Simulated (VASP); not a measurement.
# PO3 (ReO3 type) (Pm-3m) in VASP: a series of runs, part 2 of 2

VASP 6.6.1.

### Step 4. Single point, PBE

This run uses another cell than the first one, of 8.70 Å³/atom.

INCAR reads:

```
SYSTEM = PO3
PREC = Accurate
ENCUT = 520
EDIFF = 1E-7
ISMEAR = -1
SIGMA = 0.06122561905347299
LREAL = .False.
LASPH = .True.
NELM = 80
ALGO = Normal
ISIF = 2
LWAVE = .False.
LCHARG = .True.
GGA = PE
LELF = .True.
LVHAR = .True.
NBANDS = 20
```

KPOINTS reads:

```
regular mesh
0
Gamma
  33 33 33
  0 0 0
```

POSCAR reads:

```
PO3
1.0
    3.2642177390      0.0000000000      0.0000000000
    0.0000000000      3.2642177390      0.0000000000
    0.0000000000      0.0000000000      3.2642177390
P O
1 3
Direct
    0.0000000000      0.0000000000      0.0000000000
    0.5000000000      0.0000000000      0.0000000000
    0.0000000000      0.5000000000      0.0000000000
    0.0000000000      0.0000000000      0.5000000000
```

Potentials or basis: VASP PAW PBE potentials, release 64 (P, O).

Run with:

```
cat potpaw_PBE.64/P/POTCAR potpaw_PBE.64/O/POTCAR > POTCAR
mpirun -np 1 vasp_std > vasp.out
```

OUTCAR:

```text
SYSTEM = PO3
   PREC = Accurate
   ENCUT = 520
   EDIFF = 1E-7
   ISMEAR = -1
   LREAL = .False.
   LASPH = .True.
   NELM = 80
   ISIF = 2
   GGA = PE

 ion  position               nearest neighbor table
   1  0.000  0.000  0.000-   2 1.63   3 1.63   4 1.63   4 1.63   3 1.63   2 1.63
   2  0.500  0.000  0.000-   1 1.63   1 1.63
   3  0.000  0.500  0.000-   1 1.63   1 1.63
   4  0.000  0.000  0.500-   1 1.63   1 1.63

  LATTYP: Found a simple cubic cell.
 ALAT       =     3.2642177390

  Lattice vectors:

 A1 = (   3.2642177390,   0.0000000000,   0.0000000000)
 A2 = (   0.0000000000,   3.2642177390,   0.0000000000)
 A3 = (   0.0000000000,   0.0000000000,   3.2642177390)

Analysis of symmetry for initial positions (statically):
=====================================================================
 Subroutine PRICEL returns:
 Original cell was already a primitive cell.

 Routine SETGRP: Setting up the symmetry group for a
 simple cubic supercell.

 Subroutine GETGRP returns: Found 48 space group operations
 (whereof 48 operations were pure point group operations)
 out of a pool of 48 trial point group operations.

The static configuration has the point symmetry O_h .

Analysis of symmetry for dynamics (positions and initial velocities):
=====================================================================
 Subroutine PRICEL returns:
 Original cell was already a primitive cell.

 Routine SETGRP: Setting up the symmetry group for a
 simple cubic supercell.

 Subroutine GETGRP returns: Found 48 space group operations
 (whereof 48 operations were pure point group operations)
 out of a pool of 48 trial point group operations.

The dynamic configuration has the point symmetry O_h .

 Subroutine INISYM returns: Found 48 space group operations
 (whereof 48 operations are pure point group operations),
 and found     1 'primitive' translations

----------------------------------------------------------------------------------------

                                     Primitive cell

  volume of cell :      34.7806

  direct lattice vectors                    reciprocal lattice vectors
     3.264217739  0.000000000  0.000000000     0.306352112  0.000000000  0.000000000
     0.000000000  3.264217739  0.000000000     0.000000000  0.306352112  0.000000000
     0.000000000  0.000000000  3.264217739     0.000000000  0.000000000  0.306352112

  length of vectors
     3.264217739  3.264217739  3.264217739     0.306352112  0.306352112  0.306352112

  position of ions in fractional coordinates (direct lattice)
     0.000000000  0.000000000  0.000000000
     0.500000000  0.000000000  0.000000000
     0.000000000  0.500000000  0.000000000
     0.000000000  0.000000000  0.500000000

  ion indices of the primitive-cell ions
   primitive index   ion index
                 1           1
                 2           2
                 3           3
                 4           4

----------------------------------------------------------------------------------------

 KPOINTS: regular mesh

Automatic generation of k-mesh.
 Grid dimensions read from file:
 generate k-points for:   33   33   33

 Generating k-lattice:

  Cartesian coordinates                     Fractional coordinates (reciprocal lattice)
     0.009283397  0.000000000  0.000000000     0.030303030  0.000000000  0.000000000
     0.000000000  0.009283397  0.000000000     0.000000000  0.030303030  0.000000000
     0.000000000  0.000000000  0.009283397     0.000000000  0.000000000  0.030303030

  Length of vectors
     0.009283397  0.009283397  0.009283397

  Shift w.r.t. Gamma in fractional coordinates (k-lattice)
     0.000000000  0.000000000  0.000000000

 Subroutine IBZKPT returns following result:
 ===========================================

 Found    969 irreducible k-points:

 Following reciprocal coordinates:
            Coordinates               Weight
  0.000000  0.000000  0.000000      1.000000
  0.030303  0.000000  0.000000      6.000000
  0.060606  0.000000  0.000000      6.000000
  0.090909  0.000000  0.000000      6.000000
  0.121212  0.000000  0.000000      6.000000
  0.151515  0.000000  0.000000      6.000000
[... 16 lines left out ...]
  0.181818  0.030303  0.000000     24.000000
  0.212121  0.030303  0.000000     24.000000
 [... further k-points ...]
   k-points           NKPTS =    969   k-points in BZ     NKDIM =    969   number of bands    NBANDS=     20
   number of dos      NEDOS =    301   number of ions     NIONS =      4
   total plane-waves  NPLWV =  13824
   dimension x,y,z NGX =    24 NGY =   24 NGZ =   24
   dimension x,y,z NGXF=    48 NGYF=   48 NGZF=   48
   ions per type =               1   3
   NGX,Y,Z   is equivalent  to a cutoff of  12.22, 12.22, 12.22 a.u.
   NGXF,Y,Z  is equivalent  to a cutoff of  24.45, 24.45, 24.45 a.u.
 SYSTEM =  PO3
   PREC   = accura    normal or accurate (medium, high low for compatibility)
   ISTART =      0    job   : 0-new  1-cont  2-samecut
   ICHARG =      2    charge: 1-file 2-atom 10-const
   ISPIN  =      1    spin polarized calculation?
   LNONCOLLINEAR =      F non collinear calculations
   LSORBIT =      F    spin-orbit coupling
   LASPH  =      T    aspherical Exc in radial PAW
   ENCUT  =  520.0 eV  38.22 Ry    6.18 a.u.   6.07  6.07  6.07*2*pi/ulx,y,z
   NELM   =     80;   NELMIN=  2; NELMDL= -5     # of ELM steps
   EDIFF  = 0.1E-06   stopping-criterion for ELM
   LREAL  =      F    real-space projection
   EDIFFG = 0.1E-05   stopping-criterion for IOM
   NSW    =      0    number of steps for IOM
   IBRION =     -1    ionic relax: 0-MD 1-quasi-New 2-CG
   NFREE  =      0    steps in history (QN), initial steepest desc. (CG)
   ISIF   =      2    stress and relaxation
   ISYM   =      2    0-nonsym 1-usesym 2-fastsym
   POTIM  = 0.5000    time-step for ionic-motion
   TEBEG  =    0.0;   TEEND  =   0.0 temperature during run
   PSTRESS=    0.0 pullay stress
   NELECT =      23.0000    total number of electrons
   NUPDOWN=      -1.0000    fix difference up-down
   EMIN   =  10.00;   EMAX   =-10.00  energy-range for DOS
   EFERMI =   0.00;   METHOD = LEGACY
   ISMEAR =    -1;   SIGMA  =   0.06  broadening in eV -4-tet -1-fermi 0-gaus
   EFERMI_NEDOS =   21; number of points for ismear=-14 and -15
   IALGO  =     38    algorithm
   IMIX   =      4    mixing-type and parameters
     AMIX     =   0.40;   BMIX     =  1.00
     AMIX_MAG =   1.60;   BMIX_MAG =  1.00
  volume/ion in A,a.u.               =       8.70        58.68
  Fermi-wavevector in a.u.,A,eV,Ry     =   1.426281  2.695280 27.678012  2.034276
  Thomas-Fermi vector in A             =   2.546575
   LORBIT       =      0    0 simple, 1 ext, 2 COOP (PROOUT), +10 PAW based schemes
   GGA     = PE    functional components
   LHFCALC =     F    Hartree Fock is set to
   AEXX    =    0.0000 exact exchange contribution
   IVDW    =     0    specifies the selected vdW correction
   LEPSILON=     F    determine dielectric tensor
   LRPA    =     F    only Hartree local field effects (RPA)
 non-spin polarized calculation
  energy-cutoff  :      520.00
  volume of cell :       34.78
 maximum number of plane-waves:       954
   NGX = 13   NGY = 13   NGZ = 13

 number of electron      22.9999976 magnetization

 Free energy of the ion-electron system (eV)
  ---------------------------------------------------
  ext. energy  EPLUGINS =         0.00000000
  ---------------------------------------------------
  free energy    TOTEN  =       -24.67470038 eV

  energy without entropy =      -24.65582891  energy(sigma->0) =      -24.66526464

 E-fermi :   4.9537     XC(G=0): -11.1474

 val. band max:        4.9533376374   @ k =   0.4848   0.3636   0.3030
 cond. band min:       4.9581023526   @ k =   0.3636   0.3333   0.3333
 fundamental gap:      0.0047647152
 Fermi energy:         4.9537241058

 k-point     1 :       0.0000    0.0000    0.0000
  band No.  band energies     occupation
      1     -18.7860      2.00000
      2     -12.6214      2.00000
      3     -12.6214      2.00000
      4      -5.3658      2.00000
      5      -5.3658      2.00000
      6      -5.3658      2.00000
[... 12 lines left out ...]
     19      22.3361      0.00000
[... 513 lines left out ...]
      4      -5.2391      2.00000
      5      -5.1712      2.00000
      6      -4.6180      2.00000
[... 12 lines left out ...]
     19      21.7668      0.00000
     20      23.3628      0.00000

 [... further k-points ...]

------------------------ aborting loop because EDIFF is reached ----------------------------------------

  FORCE on cell =-STRESS in cart. coord.  units (eV):
  Direction    XX          YY          ZZ          XY          YZ          ZX
  --------------------------------------------------------------------------------------
  -------------------------------------------------------------------------------------
  Total        3.5832063      3.5832063      3.5832063      0.0000000      0.0000000     -0.0000000
  in kB      165.0612155    165.0612155    165.0612155      0.0000000      0.0000000     -0.0000000
  external PRESSURE =     165.0612155 kB  Pullay stress =       0.0000000 kB

 VOLUME and BASIS-vectors are now :
 -----------------------------------------------------------------------------
  energy-cutoff  :      520.00
  volume of cell :       34.78
      direct lattice vectors                 reciprocal lattice vectors
     3.264217739  0.000000000  0.000000000     0.306352112  0.000000000  0.000000000
     0.000000000  3.264217739  0.000000000     0.000000000  0.306352112  0.000000000
     0.000000000  0.000000000  3.264217739     0.000000000  0.000000000  0.306352112

 POSITION                                       TOTAL-FORCE (eV/Angst)
 -----------------------------------------------------------------------------------
      0.00000      0.00000      0.00000         0.000000      0.000000      0.000000
      1.63211      0.00000      0.00000         0.000000      0.000000      0.000000
      0.00000      1.63211      0.00000         0.000000      0.000000      0.000000
      0.00000      0.00000      1.63211         0.000000      0.000000      0.000000
 -----------------------------------------------------------------------------------
    total drift:                                0.000000      0.000000     -0.000000

  FREE ENERGIE OF THE ION-ELECTRON SYSTEM (eV)
  ---------------------------------------------------
  free  energy   TOTEN  =       -24.6747003784 eV

  energy  without entropy=      -24.6558289092  energy(sigma->0) =      -24.66526464
```

OSZICAR:

```text
N       E                     dE             d eps       ncg     rms          rms(c)
DAV:   1     0.101841572846E+03    0.10184E+03   -0.13063E+04 39084   0.108E+03
DAV:   2    -0.228588201731E+02   -0.12470E+03   -0.12177E+03 45996   0.266E+02
DAV:   3    -0.273777836299E+02   -0.45190E+01   -0.44785E+01 53516   0.470E+01
DAV:   4    -0.274029461767E+02   -0.25163E-01   -0.25156E-01 49228   0.381E+00
DAV:   5    -0.274031296512E+02   -0.18347E-03   -0.18347E-03 50144   0.301E-01    0.211E+01
DAV:   6    -0.247100522758E+02    0.26931E+01   -0.57075E+00 44008   0.182E+01    0.956E+00
DAV:   7    -0.246699105059E+02    0.40142E-01   -0.62313E-01 51364   0.550E+00    0.254E+00
DAV:   8    -0.246728336416E+02   -0.29231E-02   -0.24770E-02 44276   0.131E+00    0.625E-01
DAV:   9    -0.246742392440E+02   -0.14056E-02   -0.22726E-03 45672   0.396E-01    0.316E-01
DAV:  10    -0.246746647396E+02   -0.42550E-03   -0.38076E-04 43972   0.160E-01    0.117E-01
DAV:  11    -0.246746966294E+02   -0.31890E-04   -0.33514E-05 45684   0.454E-02    0.184E-02
DAV:  12    -0.246747003182E+02   -0.36888E-05   -0.41001E-06 45096   0.149E-02    0.119E-02
DAV:  13    -0.246747003784E+02   -0.60123E-07   -0.75034E-08 49284   0.216E-03
   1 F= -.24674700E+02 E0= -.24665265E+02  d E =-.188715E-01
```

stdout:

```text
POSCAR found type information on POSCAR P O
 POSCAR found :  2 types and       4 ions
 scaLAPACK will be used
 LDA part: xc-table for (Slater+PW92), standard interpolation
 POSCAR, INCAR and KPOINTS ok, starting setup
 FFT: planning ... GRIDC
 FFT: planning ... GRID_SOFT
 FFT: planning ... GRID
 WAVECAR not read
 entering main loop
```

Wall time 2.2 min (1 thread of Intel Xeon 6975P-C (Granite Rapids), shared host); peak memory 0.55 GiB.

Results:

```
Free energy            : -24.6747 eV
Pressure               : 16.5 GPa
Band gap on the k mesh : zero (an odd number of electrons rules out a gap without spin polarisation)
```

Levels at points of the mesh, in eV from the Fermi level:
| k point | band 8 | band 9 | band 10 | band 11 | band 12 | band 13 | band 14 | band 15 | band 16 | band 17 |
| --- | --- | --- | --- | --- | --- | --- | --- | --- | --- | --- |
| (0.00, 0.00, 0.00) | -1.23 | -1.23 | -1.13 | -1.13 | -1.13 | 2.50 | 9.19 | 12.45 | 12.45 | 12.45 |

Caveat: the cell stands under pressure; an odd number of electrons without spin polarisation forces a metal; a magnetic or distorted state may lie lower.

### Step 5. The runs side by side

```tsv
cell	gap on the mesh (eV)	pressure (GPa)
a = 3.310 Å, 4 atoms	none	3.9
a = 3.332 Å, 4 atoms	none	-1.4
a = 3.264 Å, 4 atoms	none	16.5
```

Alike in all rows: task single point; level PBE; potentials or basis VASP PAW PBE potentials, release 64 (P, O); no spin polarisation; k mesh 33 × 33 × 33; cutoff (eV) 520; smearing fermi-dirac 0.0612256 eV.

Caveats: an odd number of electrons without spin polarisation forces a metal; a magnetic or distorted state may lie lower; the cell stands under pressure (at least some runs).

Absolute energies hang on the potentials; compare differences alone.
